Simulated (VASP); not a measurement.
Write the native input for VASP 6.6.1 that does the following.

```yaml
Task: single point
Functional: PBE
Potentials_or_basis: VASP PAW PBE potentials, release 64 (Tm_3, Ga_d, Hg, As, N), 4f in core
Cutoff: 600 eV
k_mesh: 2 × 2 × 2
Occupations: gaussian, width 0.15 eV
Spin: no spin polarisation
Dipole_correction: no
Further_INCAR_settings: ALGO = Normal; EDIFF = 1e-06; NBANDS = 69
```

The structure of TmGa3Hg3As2N4 lies in POSCAR:

```
TmGa3Hg3As2N4
1.0
    6.0564667595     -0.1727234677     -1.1173559077
   -0.2003287859      6.2400414622     -0.6819533656
   -1.1339762032     -0.6949748696      6.7273987770
Tm Ga Hg As N
1 3 3 2 4
Direct
   -0.0189949007      0.8951939249      0.1370844747
    0.6909419579      0.7819345856      0.4733897278
    0.1330793853      0.5363254496      0.3793039032
    0.3927406248      0.0949196422      0.4979501676
    1.0183257788      0.3738239335      0.7687792444
    0.2854830199      0.8581335498      0.8365242787
    0.4799305683      0.4795283194      0.0427383504
    0.6830823415      0.1270781396      0.8522644730
    0.7023400336      0.2015983520      0.3589513075
    0.8152662835      0.8652327133      0.7820451558
    0.1359588855      0.2283106638      0.3546577077
    0.3403702903      0.7679496385      0.3631584554
    0.8455736214      0.6647330778      0.2837136239
```

This cell differs from its parent crystal: atoms taken out.

One way to write it, as run:

INCAR

```
PREC     = Accurate       # precision mode
ENCUT    = 600            # plane-wave cutoff, eV
EDIFF    = 1E-6           # SCF threshold, eV
ISMEAR   = 0              # smearing method
SIGMA    = 0.15           # smearing width, eV
LREAL    = False          # projectors in reciprocal space
LASPH    = True           # aspherical terms in the spheres
NELM     = 200            # most SCF steps
ALGO     = Normal         # electronic algorithm
ISIF     = 2              # what is computed and relaxed
LWAVE    = False          # write WAVECAR
LCHARG   = False          # write CHGCAR
GGA      = PE             # functional
NBANDS   = 69             # bands
GGA_COMPAT= False        
LMAXMIX  = 6              # l up to which the mixer works
```

KPOINTS

```
Automatic mesh
0
Gamma
  2 2 2
```

Potentials or basis: VASP PAW PBE potentials, release 64 (Tm_3, Ga_d, Hg, As, N), 4f in core.

Command:

```console
$ cat potpaw_PBE.64/Tm_3/POTCAR potpaw_PBE.64/Ga_d/POTCAR potpaw_PBE.64/Hg/POTCAR potpaw_PBE.64/As/POTCAR potpaw_PBE.64/N/POTCAR > POTCAR
$ mpirun -np 1 vasp_std > vasp.out
```

Results of the run:

```
Pressure               : 0.7 GPa
Largest force          : 0.126 eV/Å
Band gap on the k mesh : zero (bands 57 and 58 overlap by 0.80 eV)
```

Caveat: the k points lie up to 0.55 Å⁻¹ apart, too coarse for converged energies and pressures of a metal; the cell differs from its parent crystal (atoms taken out); spin-orbit coupling is left out, which moves the levels of the heavy elements; the 4f electrons are frozen in the core, so they carry no moment and show no levels; the run has no spin polarisation.

It took 3.8 min on 1 thread of Intel(R) Xeon(R) Platinum 8488C (Sapphire Rapids) (shared host), peak memory 0.48 GiB.
